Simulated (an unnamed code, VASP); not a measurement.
## AlRu in VASP and in the unnamed code

```
CELL_PARAMETERS angstrom
3.02723 0.00000 0.00000
0.00000 3.02723 0.00000
0.00000 0.00000 3.02723
ATOMIC_POSITIONS crystal
Al 0.00000 0.00000 0.00000
Ru 0.50000 0.50000 0.50000
```

Change from the starting cell: equal strain along all axes, cell held, atoms relaxed: +1.5 %.

Alike in both runs: task single point; functional r2SCAN; k mesh 18 × 18 × 18; occupations gaussian, width 0.1 eV; no spin polarisation.

```csv
,VASP,unnamed code
version,VASP 6.6.1,unnamed code
potentials or method,"VASP PAW PBE potentials, release 64 (Al, Ru_pv)","scalar-relativistic, plane waves, PAW"
plane-wave cutoff (eV),520,500
valence electrons in the cell,17,19
```

```csv
,VASP,unnamed code,unnamed code less VASP
gap on the k mesh at the Fermi level (eV),none,none,-
pressure (GPa),-9.0,-9.0,-0.07
```

VASP's potentials were made for PBE, not for r2SCAN. A gap of «none» marks a metal or a gap that the smearing closes. VASP's potentials hold 17 valence electrons a cell and the unnamed code's 19, so a difference there can come from the potentials and not from the codes.

Run times:

- unnamed code: 8.7 s of wall time on 1 thread of an Arm Neoverse V2, started by `dft run input.yaml --threads 1 --pin off --max-ram 2560MiB --backend cpu --events-out ev --progress --plain --runs-dir out`.

Each run was timed once on a host shared with other jobs, which can slow it. A time includes anything else that the run computed. The unnamed code was a development build.
